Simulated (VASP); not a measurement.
# GdSi3 in VASP: a series of runs, part 2 of 2

VASP 6.6.1.

## Step 4: Single point, PBE+U, collinear spin, antiferromagnetic start (18.41 Å³/atom)

This run uses another cell than the first one, of 18.41 Å³/atom.

INCAR

```
ALGO = Normal
EDIFF = 1E-7
ENCUT = 520
GGA = PE
ISIF = 2
ISMEAR = 0
ISPIN = 2
KPAR = 2
LASPH = T
LCHARG = F
LDAU = T
LDAUJ = 0 0
LDAUL = 3 -1
LDAUPRINT = 1
LDAUTYPE = 2
LDAUU = 6 0
LMAXMIX = 6
LORBIT = 11
LREAL = F
LWAVE = F
MAGMOM = 7.76 -7.76 0 -0.03 0 0 0.03 0
NBANDS = 44
NELM = 150
PREC = Accurate
SIGMA = 0.05
```

KPOINTS

```
k-points
0
Gamma
  8 8 4
```

POSCAR

```
GdSi3
1.0
    4.1955836050      0.0000000000      0.0000000000
    0.0000000000      4.1955836050      0.0000000000
    0.0000000000      0.0000000000      8.3669943113
Gd Si
2 6
Direct
    0.0000000000      0.0000000000      0.0000000000
    0.0000000000      0.0000000000      0.5000000000
    0.0000000000      0.5000000000      0.2499998424
    0.5000000000      0.5000000000      0.0000000000
    0.5000000000      0.0000000000      0.2499998424
    0.0000000000      0.5000000000      0.7500001576
    0.5000000000      0.5000000000      0.5000000000
    0.5000000000      0.0000000000      0.7500001576
```

Potentials or basis: VASP PAW PBE potentials, release 64 (Gd, Si).

Command:

```console
> cat potpaw_PBE.64/Gd/POTCAR potpaw_PBE.64/Si/POTCAR > POTCAR
> mpirun -np 2 vasp_std > vasp.out
```

OUTCAR:

```text
EDIFF = 1E-7
   ENCUT = 520
   GGA = PE
   ISIF = 2
   ISMEAR = 0
   ISPIN = 2
   LASPH = T
   LORBIT = 11
   LREAL = F
   NELM = 150
   PREC = Accurate

 ion  position               nearest neighbor table
   1  0.000  0.000  0.000-   3 2.96   5 2.96   6 2.96   8 2.96   3 2.96   6 2.96   5 2.96   8 2.96
                             4 2.97   4 2.97   4 2.97   4 2.97
   2  0.000  0.000  0.500-   3 2.96   5 2.96   6 2.96   8 2.96   3 2.96   6 2.96   5 2.96   8 2.96
                             7 2.97   7 2.97   7 2.97   7 2.97
   3  0.000  0.500  0.250-   1 2.96   4 2.96   1 2.96   4 2.96   2 2.96   2 2.96   7 2.96   7 2.96
                             5 2.97   5 2.97   5 2.97   5 2.97
   4  0.500  0.500  0.000-   3 2.96   5 2.96   6 2.96   8 2.96   5 2.96   8 2.96   3 2.96   6 2.96
                             1 2.97   1 2.97   1 2.97   1 2.97
   5  0.500  0.000  0.250-   1 2.96   4 2.96   4 2.96   1 2.96   2 2.96   7 2.96   7 2.96   2 2.96
                             3 2.97   3 2.97   3 2.97   3 2.97
   6  0.000  0.500  0.750-   1 2.96   4 2.96   1 2.96   4 2.96   2 2.96   2 2.96   7 2.96   7 2.96
                             8 2.97   8 2.97   8 2.97   8 2.97
   7  0.500  0.500  0.500-   3 2.96   5 2.96   6 2.96   8 2.96   5 2.96   8 2.96   3 2.96   6 2.96
[... 2521 lines left out ...]
     0.000000000  4.195583605  0.000000000     0.000000000  0.238345864  0.000000000
     0.000000000  0.000000000  8.366994311     0.000000000  0.000000000  0.119517232

 POSITION                                       TOTAL-FORCE (eV/Angst)
 -----------------------------------------------------------------------------------
      0.00000      0.00000      0.00000        -0.000000      0.000000      0.000000
      0.00000      0.00000      4.18350        -0.000000      0.000000      0.000000
      0.00000      2.09779      2.09175         0.000000     -0.000000      0.000000
      2.09779      2.09779      0.00000        -0.000000      0.000000      0.000000
      2.09779      0.00000      2.09175        -0.000000     -0.000000      0.000000
      0.00000      2.09779      6.27525         0.000000     -0.000000      0.000000
      2.09779      2.09779      4.18350        -0.000000      0.000000      0.000000
      2.09779      0.00000      6.27525        -0.000000     -0.000000      0.000000
 -----------------------------------------------------------------------------------
    total drift:                               -0.000000      0.000000      0.000000

  FREE ENERGIE OF THE ION-ELECTRON SYSTEM (eV)
  ---------------------------------------------------
  free  energy   TOTEN  =       -56.7202676591 eV

  energy  without entropy=      -56.7127802059  energy(sigma->0) =      -56.71652393

 total charge

# of ion       s       p       d       f       tot
--------------------------------------------------
    1        2.031   5.612   0.685   6.965  15.293
    2        2.031   5.612   0.685   6.965  15.293
    3        0.832   0.736   0.000   0.000   1.568
    4        0.830   0.735   0.000   0.000   1.565
    5        0.832   0.736   0.000   0.000   1.568
    6        0.832   0.736   0.000   0.000   1.568
    7        0.830   0.735   0.000   0.000   1.565
    8        0.832   0.736   0.000   0.000   1.568
--------------------------------------------------
tot          9.050  15.637   1.370  13.930  39.987

 magnetization (x)

# of ion       s       p       d       f       tot
--------------------------------------------------
    1       -0.004  -0.082   0.096   6.880   6.890
    2        0.004   0.082  -0.096  -6.880  -6.890
    3        0.000   0.000   0.000   0.000   0.000
    4       -0.009  -0.010   0.000   0.000  -0.019
    5        0.000   0.000   0.000   0.000   0.000
    6        0.000   0.000   0.000   0.000   0.000
    7        0.009   0.010   0.000   0.000   0.019
    8        0.000   0.000   0.000   0.000   0.000
--------------------------------------------------
tot          0.000   0.000   0.000   0.000   0.000
```

OSZICAR:

```text
N       E                     dE             d eps       ncg     rms          rms(c)
DAV:   1     0.440922089637E+03    0.44092E+03   -0.20354E+04 11788   0.581E+03
DAV:   2     0.697900023288E+02   -0.37113E+03   -0.32445E+03 12468   0.634E+02
DAV:   3    -0.325269964171E+02   -0.10232E+03   -0.97812E+02 12592   0.228E+02
[... 15 lines left out ...]
DAV:  19    -0.567202644897E+02   -0.20324E-04   -0.13439E-04 13792   0.420E-02    0.577E-01
DAV:  20    -0.567202673523E+02   -0.28626E-05   -0.17564E-05 15688   0.667E-02    0.379E-01
DAV:  21    -0.567202670113E+02    0.34102E-06   -0.58798E-06 14824   0.611E-02    0.165E-01
DAV:  22    -0.567202676061E+02   -0.59487E-06   -0.84243E-06 14900   0.106E-02    0.750E-02
DAV:  23    -0.567202676591E+02   -0.52977E-07   -0.92125E-07 13008   0.541E-03
   1 F= -.56720268E+02 E0= -.56716524E+02  d E =-.748745E-02  mag=     0.0000
```

Run time: 4.4 min. Hardware: 2 MPI ranks of Intel Xeon 6975P-C (Granite Rapids), shared host; peak memory 0.58 GiB.

Results:

```
Free energy                                           : -56.7203 eV
Pressure                                              : -1.4 GPa
Band gap on the k mesh                                : zero (filled and empty bands overlap)
Net moment                                            : 0.00 μB per cell
Site moments                                          : Gd +6.89, -6.89; Si +0.00, -0.02, +0.02 (each value once) μB
Valence electrons inside the program's atomic spheres : Gd 15.29; Si 1.57, 1.56 (each value once)
```

Eigenvalues of the final occupation matrices:
```tsv
site	spin	trace	eigenvalues
site 1 f	1	6.93	0.99 0.99 0.99 0.99 0.99 0.99 0.99
site 1 f	2	0.04	0.00 0.00 0.00 0.01 0.01 0.01 0.01
site 2 f	1	0.04	0.00 0.00 0.00 0.01 0.01 0.01 0.01
site 2 f	2	6.93	0.99 0.99 0.99 0.99 0.99 0.99 0.99
```

Caveat: the antiferromagnetic order is the one typed at the start, and another may lie lower; spin-orbit coupling is left out, which moves the levels of the heavy elements. The state reached can hang on the start; a lower one may exist.

## Step 5: Single point, PBE+U, collinear spin, antiferromagnetic start (18.77 Å³/atom)

This run uses another cell than the first one, of 18.77 Å³/atom.

INCAR

```
SYSTEM = GdSi3
  PREC = Accurate
  ENCUT = 520
  EDIFF = 1E-6
  ISMEAR = 0
  SIGMA = 0.05
  LREAL = .FALSE.
  LASPH = .TRUE.
  NELM = 150
  ALGO = Normal
  ISIF = 2
  LWAVE = .FALSE.
  LCHARG = .FALSE.
  ISPIN = 2
  MAGMOM = 7.76 -7.76 0 -0.03 0 0 0.03 0
  LORBIT = 11
  LMAXMIX = 6
  LDAU = .TRUE.
  LDAUTYPE = 2
  LDAUL = 3 -1
  LDAUU = 6 0
  LDAUJ = 0 0
  LDAUPRINT = 1
  GGA = PE
  NBANDS = 44
  KPAR = 2
```

KPOINTS

```
Automatic mesh
0
G
  8 8 4
  0 0 0
```

Changes to POSCAR since step 4:

```diff
@@ -2,5 +2,5 @@
 1.0
-    4.1955836050      0.0000000000      0.0000000000
-    0.0000000000      4.1955836050      0.0000000000
-    0.0000000000      0.0000000000      8.3669943113
+    4.2228284178      0.0000000000      0.0000000000
+    0.0000000000      4.2228284178      0.0000000000
+    0.0000000000      0.0000000000      8.4213269655
 Gd Si
```

Command:

```console
> cat potpaw_PBE.64/Gd/POTCAR potpaw_PBE.64/Si/POTCAR > POTCAR
> mpirun -np 2 vasp_std > vasp.out
```

It took 3.5 min on 2 MPI ranks of Intel Xeon 6975P-C (Granite Rapids), shared host; peak memory 0.58 GiB.

It converged, with:

```yaml
Free_energy: -56.6821 eV
Pressure: -2.8 GPa
Band_gap_on_the_k_mesh: zero (filled and empty bands overlap)
Net_moment: 0.00 μB per cell
Site_moments: Gd +6.89, -6.89; Si +0.00, -0.02, +0.02 (each value once) μB
Valence_electrons_inside_the_program's_atomic_spheres: Gd 15.28; Si 1.56
```

Levels at points of the mesh, in eV from the Fermi level:
Spin up:
```
           k point  band 27  band 28  band 29  band 30  band 31  band 32  band 33  band 34
(0.00, 0.00, 0.00)    -2.73    -0.36    -0.36     0.47     0.85     1.24     1.36     1.36
(0.50, 0.00, 0.00)    -2.03    -0.71    -0.61    -0.35    -0.34     0.47     0.78     0.81
(0.50, 0.50, 0.00)    -2.02    -2.02    -0.67    -0.60     0.79     0.79     1.57     2.61
(0.00, 0.00, 0.50)    -1.75    -1.04    -0.73    -0.19    -0.19     0.08     0.08     1.32
(0.50, 0.00, 0.50)    -1.44    -1.38    -1.31    -0.76    -0.40     0.81     0.97     1.05
(0.50, 0.50, 0.50)    -2.94    -2.90    -2.90     2.34     2.34     2.35     2.77     2.91
```
Spin down:
```csv
k point,band 28,band 29,band 30,band 31,band 32,band 33
"(0.00, 0.00, 0.00)",-0.36,-0.36,0.47,0.85,1.24,1.36
"(0.50, 0.00, 0.00)",-0.71,-0.61,-0.35,-0.34,0.47,0.78
"(0.50, 0.50, 0.00)",-2.02,-0.67,-0.60,0.79,0.79,1.57
"(0.00, 0.00, 0.50)",-1.04,-0.73,-0.19,-0.19,0.08,0.08
"(0.50, 0.00, 0.50)",-1.38,-1.31,-0.76,-0.40,0.81,0.97
"(0.50, 0.50, 0.50)",-2.90,-2.90,2.34,2.34,2.35,2.77
```

Eigenvalues of the final occupation matrices:
```tsv
site	spin	trace	eigenvalues
site 1 f	1	6.93	0.99 0.99 0.99 0.99 0.99 0.99 0.99
site 1 f	2	0.04	0.00 0.00 0.00 0.01 0.01 0.01 0.01
site 2 f	1	0.04	0.00 0.00 0.00 0.01 0.01 0.01 0.01
site 2 f	2	6.93	0.99 0.99 0.99 0.99 0.99 0.99 0.99
```

Caveat: the antiferromagnetic order is the one typed at the start, and another may lie lower; spin-orbit coupling is left out, which moves the levels of the heavy elements. The state reached can hang on the start; a lower one may exist.

## Step 6: Summary

| cell | gap on the mesh (eV) | pressure (GPa) | moment (μB) |
| --- | --- | --- | --- |
| a = 4.165, b = 5.890, c = 8.329 Å, angles 45.0, 90.0, 90.0°, 8 atoms, atomic positions A | none | 0.1 | 0.00 |
| a = 4.169, b = 4.169, c = 8.313 Å, 8 atoms, atomic positions B | none | 0.0 | 0.00 |
| a = 4.196, b = 4.196, c = 8.367 Å, 8 atoms, atomic positions B | none | -1.4 | 0.00 |
| a = 4.223, b = 4.223, c = 8.421 Å, 8 atoms, atomic positions B | none | -2.8 | 0.00 |

Alike in all rows: task single point; level PBE+U; potentials or basis VASP PAW PBE potentials, release 64 (Gd, Si); spin collinear, antiferromagnetic start; Gd f U = 6.0 eV; k mesh 8 × 8 × 4; cutoff (eV) 520; smearing gaussian 0.05 eV.

Caveats: the antiferromagnetic order is the one typed at the start, and another may lie lower; spin-orbit coupling is left out, which moves the levels of the heavy elements.

Absolute energies hang on the potentials; compare differences alone.
